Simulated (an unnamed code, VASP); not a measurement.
# MgZnS in VASP and in the unnamed code

```xyz
6
Lattice="3.6294 0.0000 0.0000 0.0000 3.6294 0.0000 0.0000 0.0000 8.6645" Properties=species:S:1:pos:R:3 pbc="T T T"
Mg    0.0000    1.8147    5.5517
Mg    1.8147    0.0000    3.1128
Zn    1.8147    1.8147    0.0000
Zn    0.0000    0.0000    0.0000
S     0.0000    1.8147    2.9576
S     1.8147    0.0000    5.7069
```

Alike in both runs: task single point; functional r2SCAN; k mesh 8 × 8 × 4; occupations gaussian, width 0.1 eV; no spin polarisation.

|  | VASP | unnamed code |
| --- | --- | --- |
| version | VASP 6.6.1 | unnamed code |
| potentials or method | VASP PAW PBE potentials, release 64 (Mg, Zn, S) | scalar-relativistic, plane waves, PAW |
| plane-wave cutoff (eV) | 660 | 500 |
| valence electrons in the cell | 40 | 56 |

```csv
,VASP,unnamed code,unnamed code less VASP
gap on the k mesh at the Fermi level (eV),none,none,-
pressure (GPa),-1.9,-1.7,+0.29
"traceless stress, the component that is largest in VASP (GPa)",1.15,1.12,-0.030
rms of the force components (eV/Å),0.037,0.030,-0.0074
```

VASP's potentials were made for PBE, not for r2SCAN. Atom by atom the forces differ by 0.008 eV/Å (rms over components). A gap of «none» marks a metal or a gap that the smearing closes. VASP's potentials hold 40 valence electrons a cell and the unnamed code's 56, so a difference there can come from the potentials and not from the codes.

Run times:

|  | VASP | unnamed code |
| --- | --- | --- |
| wall time | not given | 12 s |
| run on | 1 core | 1 thread |
| processor | virtual AMD Turin | Intel Xeon 6975P-C (Granite Rapids) |
| launch command | `mpirun -np 1 vasp_std > vasp.out` | `dft run input.yaml --threads 1 --pin off --max-ram 2560MiB --backend cpu --events-out ev --progress --plain --runs-dir out` |

Each time is that of a single run on a host shared with other jobs, which can slow it. A time includes anything else that the run computed. The unnamed code was a development build.
